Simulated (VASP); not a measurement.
# V (P3_121) in VASP: notebook

V is run at these levels: r2SCAN; tasks: single point, relaxation of cell and atoms.

Program: VASP 6.6.1. These are calculated values, not measurements. Logs are shortened: lines on timing, memory, paths and dates and some standing lists are left out, and cuts for length are marked.

**1. The cell of the first run**

Symmetry: P3_121, No. 152, trigonal system. Conventional cell: a = 3.509 Å, b = 3.509 Å, c = 3.981 Å, α = 90.00°, β = 90.00°, γ = 120.00°. Within 2.5 Å of V (site symmetry 2) lie 2 V at 1.91 Å.

**2. Single point, r2SCAN, collinear spin, ferromagnetic start**

The input, POSCAR:

```
V
1.0
    3.5089318195      0.0000000000      0.0000000000
   -1.7544659098      3.0388240959      0.0000000000
    0.0000000000      0.0000000000      3.9810006102
V
3
Direct
    0.2254000000      0.0000000000      0.3333333333
    0.0000000000      0.2254000000      0.6666666667
    0.7746000000      0.7746000000      0.0000000000
```

The input, INCAR.step1:

```
PREC = Accurate
ENCUT = 520
ISMEAR = 0
SIGMA = 0.1
LREAL = F
LASPH = T
NELM = 150
ISPIN = 2
MAGMOM = 2 2 2
LMAXMIX = 4
NBANDS = 30
GGA = PE
ALGO = Normal
EDIFF = 1E-4
LWAVE = T
LCHARG = F
```

The input, INCAR.step2:

```
PREC = Accurate
ENCUT = 520
EDIFF = 1E-7
ISMEAR = 0
SIGMA = 0.1
LREAL = F
LASPH = T
NELM = 150
ALGO = Normal
ISIF = 2
LWAVE = F
LCHARG = F
ISPIN = 2
MAGMOM = 2 2 2
LORBIT = 11
LMAXMIX = 4
METAGGA = R2SCAN
LMIXTAU = T
NBANDS = 30
ISTART = 1
```

The input, KPOINTS:

```
regular mesh
0
Gamma
  6 6 4
```

Potentials or basis: VASP PAW PBE potentials, release 64 (V_sv).

Launch:

```bash
$ cat potpaw_PBE.64/V_sv/POTCAR > POTCAR
$ cp INCAR.step1 INCAR
$ mpirun -np 1 vasp_std > vasp.out
$ cp INCAR.step2 INCAR
$ mpirun -np 1 vasp_std > vasp.out
```

OUTCAR:

```text
PREC = Accurate
   ENCUT = 520
   EDIFF = 1E-7
   ISMEAR = 0
   LREAL = F
   LASPH = T
   NELM = 150
   ISIF = 2
   ISPIN = 2
   LORBIT = 11
   METAGGA = R2SCAN
   ISTART = 1

 ion  position               nearest neighbor table
   1  0.225  0.000  0.333-   3 1.91   2 1.91   3 2.76   3 2.76   2 2.76   2 2.76
   2  0.000  0.225  0.667-   3 1.91   1 1.91   3 2.76   3 2.76   1 2.76   1 2.76
   3  0.775  0.775  0.000-   1 1.91   2 1.91   2 2.76   1 2.76   1 2.76   2 2.76

  LATTYP: Found a hexagonal cell.
 ALAT       =     3.5089318195
 C/A-ratio  =     1.1345334749

  Lattice vectors:

 A1 = (   3.5089318195,   0.0000000000,   0.0000000000)
 A2 = (  -1.7544659098,   3.0388240959,   0.0000000000)
 A3 = (   0.0000000000,   0.0000000000,   3.9810006102)

Analysis of symmetry for initial positions (statically):
=====================================================================
 Subroutine PRICEL returns:
 Original cell was already a primitive cell.

 Routine SETGRP: Setting up the symmetry group for a
 hexagonal supercell.

 Subroutine GETGRP returns: Found  6 space group operations
 (whereof  2 operations were pure point group operations)
 out of a pool of 24 trial point group operations.

The static configuration has the point symmetry C_2 .
 The point group associated with its full space group is D_3 .

Analysis of symmetry for dynamics (positions and initial velocities):
=====================================================================
 Subroutine PRICEL returns:
 Original cell was already a primitive cell.

 Routine SETGRP: Setting up the symmetry group for a
 hexagonal supercell.

 Subroutine GETGRP returns: Found  6 space group operations
 (whereof  2 operations were pure point group operations)
 out of a pool of 24 trial point group operations.

The dynamic configuration has the point symmetry C_2 .
 The point group associated with its full space group is D_3 .

Analysis of structural, dynamic, and magnetic symmetry:
=====================================================================
 Subroutine PRICEL returns:
 Original cell was already a primitive cell.

 Routine SETGRP: Setting up the symmetry group for a
 hexagonal supercell.

 Subroutine GETGRP returns: Found  6 space group operations
 (whereof  2 operations were pure point group operations)
 out of a pool of 24 trial point group operations.

The overall configuration has the point symmetry C_2 .
 The point group associated with its full space group is D_3 .

[... 122 lines left out ...]
  Thomas-Fermi vector in A             =   2.690027
   LORBIT       =     11    0 simple, 1 ext, 2 COOP (PROOUT), +10 PAW based schemes
   METAGGA = R2SCAN    functional components
   LHFCALC =     F    Hartree Fock is set to
   AEXX    =    0.0000 exact exchange contribution
   IVDW    =     0    specifies the selected vdW correction
   LEPSILON=     F    determine dielectric tensor
   LRPA    =     F    only Hartree local field effects (RPA)
 spin polarized calculation
 Gauss-broadening in eV      SIGMA  =   0.10
  energy-cutoff  :      520.00
  volume of cell :       42.45
 maximum number of plane-waves:      1166
 NGX is ok and might be reduce to    28

 number of electron      39.0000001 magnetization      -0.0000170

 Free energy of the ion-electron system (eV)
  ---------------------------------------------------
  ext. energy  EPLUGINS =         0.00000000
  ---------------------------------------------------
  free energy    TOTEN  =       -37.20625988 eV

  energy without entropy =      -37.18772906  energy(sigma->0) =      -37.19699447

 E-fermi :   9.3679     XC(G=0): -13.3446

 val. band max:        9.3539739598   @ k =   0.3333   0.1667   0.5000
 cond. band min:       9.3747631966   @ k =   0.3333   0.1667   0.0000
 fundamental gap:      0.0207892368
 Fermi energy:         9.3678767284

 spin component 1

 k-point     1 :       0.0000    0.0000    0.0000
  band No.  band energies     occupation
      1     -57.7174      1.00000
      2     -56.3543      1.00000
      3     -56.3543      1.00000
      4     -31.4491      1.00000
      5     -31.4491      1.00000
      6     -30.7150      1.00000
[... 781 lines left out ...]
     29      14.8756      0.00000
     30      14.8757      0.00000
 Fermi energy:         9.3678767284

 spin component 2

 k-point     1 :       0.0000    0.0000    0.0000
  band No.  band energies     occupation
      1     -57.7174      1.00000
      2     -56.3543      1.00000
      3     -56.3543      1.00000
      4     -31.4491      1.00000
      5     -31.4491      1.00000
      6     -30.7150      1.00000
[... 781 lines left out ...]
     29      14.8756      0.00000
     30      14.8757      0.00000

------------------------ aborting loop because EDIFF is reached ----------------------------------------

  FORCE on cell =-STRESS in cart. coord.  units (eV):
  Direction    XX          YY          ZZ          XY          YZ          ZX
  --------------------------------------------------------------------------------------
  -------------------------------------------------------------------------------------
  Total        5.1926136      5.1926136      8.2196309     -0.0000000      0.0000000      0.0000000
  in kB      195.9854619    195.9854619    310.2345521     -0.0000000      0.0000000      0.0000000
  external PRESSURE =     234.0684920 kB  Pullay stress =       0.0000000 kB

 VOLUME and BASIS-vectors are now :
 -----------------------------------------------------------------------------
  energy-cutoff  :      520.00
  volume of cell :       42.45
      direct lattice vectors                 reciprocal lattice vectors
     3.508931819  0.000000000  0.000000000     0.284987014  0.164537329  0.000000000
    -1.754465910  3.038824096  0.000000000     0.000000000  0.329074658  0.000000000
     0.000000000  0.000000000  3.981000610     0.000000000  0.000000000  0.251193129

 POSITION                                       TOTAL-FORCE (eV/Angst)
 -----------------------------------------------------------------------------------
      0.79091      0.00000      1.32700         5.081572     -0.000000     -0.000000
     -0.39546      0.68495      2.65400        -2.540786      4.400771      0.000000
      1.35901      2.35387      0.00000        -2.540786     -4.400771      0.000000
 -----------------------------------------------------------------------------------
    total drift:                               -0.000000     -0.000001      0.000000

  FREE ENERGIE OF THE ION-ELECTRON SYSTEM (eV)
  ---------------------------------------------------
  free  energy   TOTEN  =       -37.2062598771 eV

  energy  without entropy=      -37.1877290601  energy(sigma->0) =      -37.19699447

 total charge

# of ion       s       p       d       tot
------------------------------------------
    1        2.308   6.171   3.720  12.199
    2        2.308   6.171   3.720  12.199
    3        2.308   6.171   3.720  12.199
--------------------------------------------------
tot          6.925  18.512  11.159  36.596

 magnetization (x)

# of ion       s       p       d       tot
------------------------------------------
    1       -0.000  -0.000  -0.000  -0.000
    2       -0.000  -0.000  -0.000  -0.000
    3       -0.000  -0.000  -0.000  -0.000
--------------------------------------------------
tot         -0.000  -0.000  -0.000  -0.000
```

OUTCAR.step1:

```text
PREC = Accurate
   ENCUT = 520
   ISMEAR = 0
   LREAL = F
[... 1833 lines left out ...]
      0.79091      0.00000      1.32700         5.318465      0.000000     -0.000000
     -0.39546      0.68495      2.65400        -2.659232      4.605925     -0.000000
      1.35901      2.35387      0.00000        -2.659232     -4.605925      0.000000
 -----------------------------------------------------------------------------------
    total drift:                               -0.000002     -0.000003      0.000000

  FREE ENERGIE OF THE ION-ELECTRON SYSTEM (eV)
  ---------------------------------------------------
  free  energy   TOTEN  =       -21.8890835985 eV

  energy  without entropy=      -21.8716114112  energy(sigma->0) =      -21.88034750
```

Run time: 4.8 min. Hardware: 1 thread of Intel Xeon Platinum 8375C at 2.90GHz (Ice Lake), shared host; peak memory 0.2 GiB.

Results:

```
Free energy                                           : -37.2063 eV
Pressure                                              : 23.4 GPa
Largest force                                         : 5.082 eV/Å
Net moment                                            : 0.00 μB per cell
Valence electrons inside the program's atomic spheres : V 12.20
```

Forces on the atoms (eV/Å):
```
V    5.082  0.000  0.000
V   -2.541  4.401  0.000
V   -2.541 -4.401  0.000
```

Levels at points of the mesh, in eV from the Fermi level:
Spin up:
```tsv
k point	band 18	band 19	band 20	band 21	band 22	band 23
(0.00, 0.00, 0.00)	-2.29	-0.36	0.57	0.57	1.59	2.12
(0.50, 0.00, 0.00)	-0.69	-0.35	-0.24	0.46	1.43	2.02
(0.00, 0.00, 0.50)	-1.66	-0.75	-0.75	-0.29	1.01	2.09
(0.50, 0.00, 0.50)	-1.22	-0.27	0.87	1.07	1.12	1.62
```
Spin down:
```csv
k point,band 16,band 17,band 18,band 19,band 20,band 21,band 22,band 23,band 24,band 25
"(0.00, 0.00, 0.00)",-2.38,-2.29,-2.29,-0.36,0.57,0.57,1.59,2.12,2.12,4.65
"(0.50, 0.00, 0.00)",-1.67,-1.44,-0.69,-0.35,-0.24,0.46,1.43,2.02,2.39,2.78
"(0.00, 0.00, 0.50)",-2.37,-2.37,-1.66,-0.75,-0.75,-0.29,1.01,2.09,2.09,3.96
"(0.50, 0.00, 0.50)",-2.30,-1.25,-1.22,-0.27,0.87,1.07,1.12,1.62,1.90,2.68
```

Caveat: the k points lie up to 0.39 Å⁻¹ apart; atoms lie so close that the PAW spheres overlap strongly, which falsifies energies and pressures; the moments typed at the start vanished in this run; the PAW data sets were made with another functional, which shifts forces and pressure a little.

(Part 1 of 2 ends here.)
